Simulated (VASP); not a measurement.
# In31O48 (a cell with a defect) in VASP: single point with PBEsol

Aim: the single point of In31O48 (a cell with a defect) with PBEsol.

All numbers are computed with VASP 6.6.1; they aren't measurements. Logs are shortened: lines on timing, memory, paths and dates and some standing lists are left out, and cuts for length are marked.

## Step 1: The cell of the first run

The cell holds a defect, 79 atoms: a = 10.161 Å, b = 10.161 Å, c = 10.161 Å, α = 90.00°, β = 90.00°, γ = 90.00°.

## Step 2: Single point, PBEsol

Contents of INCAR:

```
PREC = Accurate
ENCUT = 520
EDIFF = 1E-6
ISMEAR = -1
SIGMA = 0.05
LREAL = Auto
LASPH = T
NELM = 120
ALGO = Normal
ISIF = 2
LWAVE = F
LCHARG = T
GGA = PS
LELF = T
LVHAR = T
NBANDS = 390
NELECT = 694.0
GGA_COMPAT = F
```

Contents of KPOINTS:

```
regular mesh
0
Gamma
  1 1 1
```

Contents of POSCAR:

```
In31O48
1.0
   10.1614380000      0.0000000000      0.0000000000
    0.0000000000     10.1614380000      0.0000000000
    0.0000000000      0.0000000000     10.1614380000
In O
31 48
Direct
    0.2517800000      0.2531400000      0.2483190000
    0.4632830000      0.9999900000      0.2498250000
    0.0334940000      0.0000320000      0.7498280000
    0.2525850000      0.4638790000      0.0029320000
    0.7473220000      0.0357250000      0.0019300000
    0.9975760000      0.2505340000      0.4633980000
    0.9976230000      0.7494730000      0.0362700000
    0.0343010000      0.4999780000      0.2498270000
    0.2493000000      0.0357080000      0.4986420000
    0.5013310000      0.2576760000      0.0391880000
    0.7452990000      0.5344100000      0.0046510000
    0.2492750000      0.9642860000      0.0010140000
    0.5017920000      0.2500520000      0.5332630000
    0.5353510000      0.0000400000      0.7498390000
    0.9640540000      0.9999900000      0.2498350000
    0.7459070000      0.2551980000      0.2478510000
    0.7452960000      0.4656260000      0.4950080000
    0.2525690000      0.5361100000      0.4967290000
    0.9972290000      0.7486530000      0.5342540000
    0.9972050000      0.2513620000      0.9654030000
    0.2518170000      0.7467790000      0.2513360000
    0.5013500000      0.7423330000      0.4605310000
    0.2506310000      0.2504970000      0.7493480000
    0.4640160000      0.5000380000      0.7498550000
    0.7481580000      0.7480330000      0.7482830000
    0.2506680000      0.7495640000      0.7503010000
    0.7459220000      0.7447820000      0.2518170000
    0.7481130000      0.2520430000      0.7514150000
    0.9661410000      0.5000100000      0.7498390000
    0.7472920000      0.9643210000      0.4977510000
    0.5018540000      0.7500230000      0.9663940000
    0.3882480000      0.1558220000      0.3827710000
    0.6240670000      0.3296280000      0.3941830000
    0.1092620000      0.1550410000      0.6168810000
    0.3752400000      0.3840820000      0.1487090000
    0.3752730000      0.6158770000      0.3510180000
    0.6154610000      0.1074750000      0.1555910000
    0.1543890000      0.3823020000      0.3909520000
    0.3439650000      0.3818110000      0.6077530000
    0.1544070000      0.6176460000      0.1087210000
    0.1029690000      0.3450430000      0.1177390000
    0.1174080000      0.1115030000      0.3432580000
    0.3437090000      0.1142440000      0.1092840000
    0.6240240000      0.6703240000      0.1055450000
    0.3882370000      0.8441490000      0.1168810000
    0.8457140000      0.8838390000      0.1103830000
    0.6714380000      0.3648500000      0.0886580000
    0.8817280000      0.1103390000      0.8447740000
    0.6566320000      0.1156000000      0.6129830000
    0.8457090000      0.1161560000      0.3892750000
    0.3822800000      0.1096200000      0.6544550000
    0.8893130000      0.3439010000      0.6163950000
    0.8899150000      0.1535600000      0.1173520000
    0.8844500000      0.3903890000      0.3434540000
    0.8844730000      0.6096390000      0.1561960000
    0.1092630000      0.8449830000      0.8827580000
    0.1194970000      0.6097860000      0.6545720000
    0.1194800000      0.3902340000      0.8450690000
    0.1029870000      0.6549230000      0.3819020000
    0.6155040000      0.8925640000      0.3440650000
    0.1174110000      0.8884660000      0.1564150000
    0.3437250000      0.8857060000      0.3903690000
    0.1539600000      0.8826880000      0.6102680000
    0.3439450000      0.6182460000      0.8919110000
    0.3916190000      0.3440730000      0.8776660000
    0.6075600000      0.1544940000      0.8830170000
    0.1539500000      0.1173500000      0.8893990000
    0.8893280000      0.6561120000      0.8832930000
    0.8817310000      0.8897190000      0.6548620000
    0.6566690000      0.8844780000      0.8866900000
    0.6075520000      0.8455520000      0.6166840000
    0.3916150000      0.6559560000      0.6220150000
    0.8899190000      0.8464380000      0.3823280000
    0.6162660000      0.6097150000      0.8411130000
    0.6162400000      0.3903740000      0.6585780000
    0.3823230000      0.8904160000      0.8452190000
    0.8483350000      0.6147120000      0.6139040000
    0.6714240000      0.6351410000      0.4109710000
    0.8483430000      0.3853560000      0.8857820000
```

Potentials or basis: VASP PAW PBE potentials, release 64 (In_d, O).

On the command line:

```console
$ cat potpaw_PBE.64/In_d/POTCAR potpaw_PBE.64/O/POTCAR > POTCAR
$ mpirun -np 1 vasp_gam > vasp.out
```

OUTCAR:

```text
PREC = Accurate
   ENCUT = 520
   EDIFF = 1E-6
   ISMEAR = -1
   LREAL = Auto
   LASPH = T
   NELM = 120
   ISIF = 2
   GGA = PS
   NELECT = 694.0

 ion  position               nearest neighbor table
   1  0.252  0.253  0.248-  35 2.09  32 2.18  38 2.19  43 2.20  42 2.21  41 2.22   4 3.29  10 3.31
                             8 3.34   2 3.35   9 3.37   6 3.38  18 3.83  13 3.85  12 3.86  20 3.87
   2  0.463  1.000  0.250-  37 2.12  60 2.12  43 2.21  62 2.21  32 2.22  45 2.22   1 3.35  21 3.35
                             9 3.35  12 3.35  10 3.40  22 3.40  30 3.85   5 3.85  31 3.86  13 3.86
   3  0.033  0.000  0.750-  48 2.14  69 2.14  34 2.21  56 2.21  67 2.22  63 2.22  23 3.37  26 3.37
                            12 3.38   9 3.38  20 3.38  19 3.39  25 3.87  28 3.87   6 3.88   7 3.88
   4  0.253  0.464  0.003-  35 2.10  40 2.14  64 2.14  58 2.23  65 2.26  41 2.27   1 3.29  10 3.30
                            23 3.37   8 3.37  24 3.37  20 3.40  21 3.83  31 3.87  26 3.88  29 3.90
   5  0.747  0.036  0.002-  70 2.14  46 2.14  37 2.18  53 2.22  66 2.22  48 2.23  16 3.35  28 3.36
                            15 3.37  14 3.37  20 3.37  10 3.39  31 3.84   2 3.85   7 3.88   3 3.89
   6  0.998  0.251  0.463-  52 2.13  34 2.16  50 2.19  54 2.20  38 2.21  42 2.23   8 3.36  15 3.36
                            16 3.37   9 3.38   1 3.38  17 3.38  28 3.87  29 3.87  30 3.88  23 3.88
   7  0.998  0.749  0.036-  68 2.13  56 2.16  46 2.19  55 2.20  40 2.21  61 2.23   8 3.36  15 3.36
                            27 3.37  12 3.38  21 3.38  11 3.38  25 3.87  29 3.87   5 3.88  26 3.88
   8  0.034  0.500  0.250-  54 2.11  55 2.11  41 2.18  59 2.18  40 2.23  38 2.23  21 3.34   1 3.34
                             6 3.36   7 3.36  18 3.37   4 3.37  16 3.84  27 3.84  20 3.86  19 3.86
   9  0.249  0.036  0.499-  62 2.11  63 2.15  32 2.21  42 2.21  51 2.21  34 2.22   2 3.35  23 3.35
[... 89 lines left out ...]
  76  0.382  0.890  0.845-  14 2.14  26 2.18  12 2.21  31 2.24
  77  0.848  0.615  0.614-  29 2.17  25 2.18  19 2.19  17 2.20
  78  0.671  0.635  0.411-  17 2.06  22 2.10  27 2.10
  79  0.848  0.385  0.886-  29 2.17  28 2.18  20 2.19  11 2.20

  LATTYP: Found a simple cubic cell.
 ALAT       =    10.1614380000

  Lattice vectors:

 A1 = (  10.1614380000,   0.0000000000,   0.0000000000)
 A2 = (   0.0000000000,  10.1614380000,   0.0000000000)
 A3 = (   0.0000000000,   0.0000000000,  10.1614380000)

Analysis of symmetry for initial positions (statically):
=====================================================================
 Subroutine PRICEL returns:
 Original cell was already a primitive cell.

 Routine SETGRP: Setting up the symmetry group for a
 simple cubic supercell.

 Subroutine GETGRP returns: Found  1 space group operations
 (whereof  1 operations were pure point group operations)
 out of a pool of 48 trial point group operations.

The static configuration has the point symmetry C_1 .

Analysis of symmetry for dynamics (positions and initial velocities):
=====================================================================
 Subroutine PRICEL returns:
 Original cell was already a primitive cell.

 Routine SETGRP: Setting up the symmetry group for a
 simple cubic supercell.

 Subroutine GETGRP returns: Found  1 space group operations
 (whereof  1 operations were pure point group operations)
 out of a pool of 48 trial point group operations.

The dynamic configuration has the point symmetry C_1 .

 Subroutine INISYM returns: Found  1 space group operations
 (whereof  1 operations are pure point group operations),
 and found     1 'primitive' translations

----------------------------------------------------------------------------------------

                                     Primitive cell

  volume of cell :    1049.2175

  direct lattice vectors                    reciprocal lattice vectors
    10.161438000  0.000000000  0.000000000     0.098411268  0.000000000  0.000000000
[... 191 lines left out ...]
 ===========================================

 Found      1 irreducible k-points:

 Following reciprocal coordinates:
            Coordinates               Weight
  0.000000  0.000000  0.000000      1.000000
   k-points           NKPTS =      1   k-points in BZ     NKDIM =      1   number of bands    NBANDS=    390
   number of dos      NEDOS =    301   number of ions     NIONS =     79
   total plane-waves  NPLWV = 512000
   dimension x,y,z NGX =    80 NGY =   80 NGZ =   80
   dimension x,y,z NGXF=   160 NGYF=  160 NGZF=  160
   ions per type =              31  48
   NGX,Y,Z   is equivalent  to a cutoff of  13.09, 13.09, 13.09 a.u.
   NGXF,Y,Z  is equivalent  to a cutoff of  26.18, 26.18, 26.18 a.u.
 SYSTEM =  unknown system
   PREC   = accura    normal or accurate (medium, high low for compatibility)
   ISTART =      0    job   : 0-new  1-cont  2-samecut
   ICHARG =      2    charge: 1-file 2-atom 10-const
   ISPIN  =      1    spin polarized calculation?
   LNONCOLLINEAR =      F non collinear calculations
   LSORBIT =      F    spin-orbit coupling
   LASPH  =      T    aspherical Exc in radial PAW
   ENCUT  =  520.0 eV  38.22 Ry    6.18 a.u.  18.89 18.89 18.89*2*pi/ulx,y,z
   NELM   =    120;   NELMIN=  2; NELMDL= -5     # of ELM steps
   EDIFF  = 0.1E-05   stopping-criterion for ELM
   LREAL  =      T    real-space projection
   EDIFFG = 0.1E-04   stopping-criterion for IOM
   NSW    =      0    number of steps for IOM
   IBRION =     -1    ionic relax: 0-MD 1-quasi-New 2-CG
   NFREE  =      0    steps in history (QN), initial steepest desc. (CG)
   ISIF   =      2    stress and relaxation
   ISYM   =      2    0-nonsym 1-usesym 2-fastsym
   POTIM  = 0.5000    time-step for ionic-motion
   TEBEG  =    0.0;   TEEND  =   0.0 temperature during run
   PSTRESS=    0.0 pullay stress
   NELECT =     694.0000    total number of electrons
   NUPDOWN=      -1.0000    fix difference up-down
   EMIN   =  10.00;   EMAX   =-10.00  energy-range for DOS
   EFERMI =   0.00;   METHOD = LEGACY
   ISMEAR =    -1;   SIGMA  =   0.05  broadening in eV -4-tet -1-fermi 0-gaus
   EFERMI_NEDOS =   21; number of points for ismear=-14 and -15
   IALGO  =     38    algorithm
   IMIX   =      4    mixing-type and parameters
     AMIX     =   0.40;   BMIX     =  1.00
     AMIX_MAG =   1.60;   BMIX_MAG =  1.00
  volume/ion in A,a.u.               =      13.28        89.63
  Fermi-wavevector in a.u.,A,eV,Ry     =   1.426394  2.695494 27.682409  2.034600
  Thomas-Fermi vector in A             =   2.546676
   LORBIT       =      0    0 simple, 1 ext, 2 COOP (PROOUT), +10 PAW based schemes
   GGA     = PS    functional components
   LHFCALC =     F    Hartree Fock is set to
   AEXX    =    0.0000 exact exchange contribution
   IVDW    =     0    specifies the selected vdW correction
   LEPSILON=     F    determine dielectric tensor
   LRPA    =     F    only Hartree local field effects (RPA)
 non-spin polarized calculation
  energy-cutoff  :      520.00
  volume of cell :     1049.22
 maximum number of plane-waves:     14129
 NGX is ok and might be reduce to    80
   NGX = 37   NGY = 37   NGZ = 37

 number of electron     693.9999987 magnetization

 Free energy of the ion-electron system (eV)
  ---------------------------------------------------
  ext. energy  EPLUGINS =         0.00000000
  ---------------------------------------------------
  free energy    TOTEN  =      -448.15887916 eV

  energy without entropy =     -448.15700801  energy(sigma->0) =     -448.15794358

 E-fermi :   5.7692     XC(G=0): -11.1303

 val. band max:        5.4102259050   @ k =   0.0000   0.0000   0.0000
 cond. band min:       6.1078274747   @ k =   0.0000   0.0000   0.0000
 fundamental gap:      0.6976015696
 Fermi energy:         5.7691925634

 k-point     1 :       0.0000    0.0000    0.0000
  band No.  band energies     occupation
      1     -12.7866      2.00000
      2     -12.3540      2.00000
      3     -12.3536      2.00000
      4     -12.3283      2.00000
      5     -12.2756      2.00000
      6     -12.2510      2.00000
[... 351 lines left out ...]
    358      10.3805      0.00000
    359      10.4303      0.00000
 [bands above 359 left out]

------------------------ aborting loop because EDIFF is reached ----------------------------------------

  FORCE on cell =-STRESS in cart. coord.  units (eV):
  Direction    XX          YY          ZZ          XY          YZ          ZX
  --------------------------------------------------------------------------------------
  -------------------------------------------------------------------------------------
  Total       40.2278704     39.3130995     40.0932908      0.0021526     -0.8292233     -0.0057680
  in kB       61.4288110     60.0319365     61.2233052      0.0032871     -1.2662416     -0.0088078
  external PRESSURE =      60.8946843 kB  Pullay stress =       0.0000000 kB

 VOLUME and BASIS-vectors are now :
 -----------------------------------------------------------------------------
  energy-cutoff  :      520.00
  volume of cell :     1049.22
      direct lattice vectors                 reciprocal lattice vectors
    10.161438000  0.000000000  0.000000000     0.098411268  0.000000000  0.000000000
     0.000000000 10.161438000  0.000000000     0.000000000  0.098411268  0.000000000
     0.000000000  0.000000000 10.161438000     0.000000000  0.000000000  0.098411268

 POSITION                                       TOTAL-FORCE (eV/Angst)
 -----------------------------------------------------------------------------------
      2.55845      2.57227      2.52328        -0.027120     -0.012675      0.023163
      4.70762     10.16134      2.53858        -0.008628     -0.000681     -0.003013
      0.34035      0.00033      7.61933         0.000049     -0.002137      0.002328
      2.56663      4.71368      0.02979        -0.018325      0.004967     -0.020596
      7.59387      0.36302      0.01961         0.009922     -0.020118     -0.005571
     10.13681      2.54579      4.70879         0.007242     -0.012238     -0.003823
[... 71 lines left out ...]
      6.82263      6.45395      4.17606         0.000349     -0.001060     -0.005869
      8.62038      3.91577      9.00082         0.009737      0.007771      0.001468
 -----------------------------------------------------------------------------------
    total drift:                                0.040508     -0.009445      0.006076

  FREE ENERGIE OF THE ION-ELECTRON SYSTEM (eV)
  ---------------------------------------------------
  free  energy   TOTEN  =      -448.1588791623 eV

  energy  without entropy=     -448.1570080061  energy(sigma->0) =     -448.15794358
```

Wall time 24 min (1 thread of Intel Xeon Platinum 8259CL at 2.50GHz (Skylake/Cascade Lake), shared host); peak memory 1 GiB.

Results:

```
Free energy   : -448.1589 eV
Largest force : 0.080 eV/Å
```

Forces in eV/Å, atoms in the order of the input:
```
In  -0.027 -0.013  0.023
In  -0.009 -0.001 -0.003
In   0.000 -0.002  0.002
In  -0.018  0.005 -0.021
In   0.010 -0.020 -0.006
In   0.007 -0.012 -0.004
In   0.003  0.015 -0.004
In   0.001  0.002  0.002
In  -0.010  0.012  0.002
In  -0.015 -0.006  0.003
In   0.027  0.017 -0.025
In  -0.009 -0.016 -0.002
In  -0.012  0.002  0.012
In   0.009  0.002  0.005
In  -0.018  0.001  0.001
In   0.027 -0.018  0.001
In   0.032 -0.018  0.034
In  -0.020 -0.006  0.013
In   0.000  0.002  0.007
In   0.001 -0.006 -0.013
In  -0.027  0.011 -0.029
In  -0.012  0.003 -0.006
In  -0.004 -0.006 -0.001
In  -0.020  0.002  0.001
In   0.005  0.002  0.006
In  -0.007  0.000  0.004
In   0.026  0.020  0.002
In   0.006 -0.001 -0.003
In  -0.007  0.003  0.000
In   0.012  0.022  0.006
In  -0.014 -0.003 -0.010
O    0.001  0.007 -0.002
O   -0.038  0.005 -0.023
O   -0.005  0.003  0.002
O    0.047  0.051  0.039
O    0.048 -0.049 -0.041
O    0.006 -0.014  0.007
O   -0.002 -0.004  0.011
O   -0.003 -0.001 -0.004
O   -0.003  0.005 -0.011
O    0.002 -0.001  0.006
O    0.010 -0.003 -0.012
O   -0.002  0.004 -0.002
O   -0.039 -0.003  0.018
O    0.002 -0.005  0.002
O   -0.005 -0.012  0.000
O    0.002  0.001  0.010
O   -0.001 -0.011 -0.001
O    0.002  0.001 -0.005
O   -0.005  0.013  0.001
O   -0.004 -0.006  0.005
O    0.010  0.014  0.004
O    0.002  0.000  0.006
O    0.002 -0.004  0.005
O    0.003  0.002 -0.006
O   -0.005 -0.002 -0.001
O    0.004 -0.008  0.006
O    0.005  0.010 -0.003
O    0.000  0.002 -0.005
O    0.004  0.012 -0.007
O    0.010  0.003  0.010
O   -0.003  0.000  0.004
O    0.004  0.001 -0.004
O   -0.002 -0.001  0.006
O    0.003 -0.007 -0.006
O   -0.018  0.011 -0.001
O    0.005 -0.003  0.004
O    0.011 -0.012 -0.007
O    0.000  0.012  0.004
O    0.000 -0.001  0.007
O   -0.017 -0.011  0.000
O    0.006  0.007  0.005
O    0.002  0.000 -0.007
O    0.005 -0.005 -0.001
O    0.007  0.004  0.000
O   -0.006  0.007 -0.004
O    0.010 -0.011 -0.002
O    0.000 -0.001 -0.006
O    0.010  0.008  0.001
```

Caveat: the k points lie up to 0.62 Å⁻¹ apart; the cell carries a net charge on a neutralising background, which shifts energy and pressure; the cell is charged against a uniform background, so pressure and absolute levels hang on convention; the PAW data sets were made with another functional, which shifts forces and pressure a little; spin-orbit coupling is left out, which moves the levels of the heavy elements.
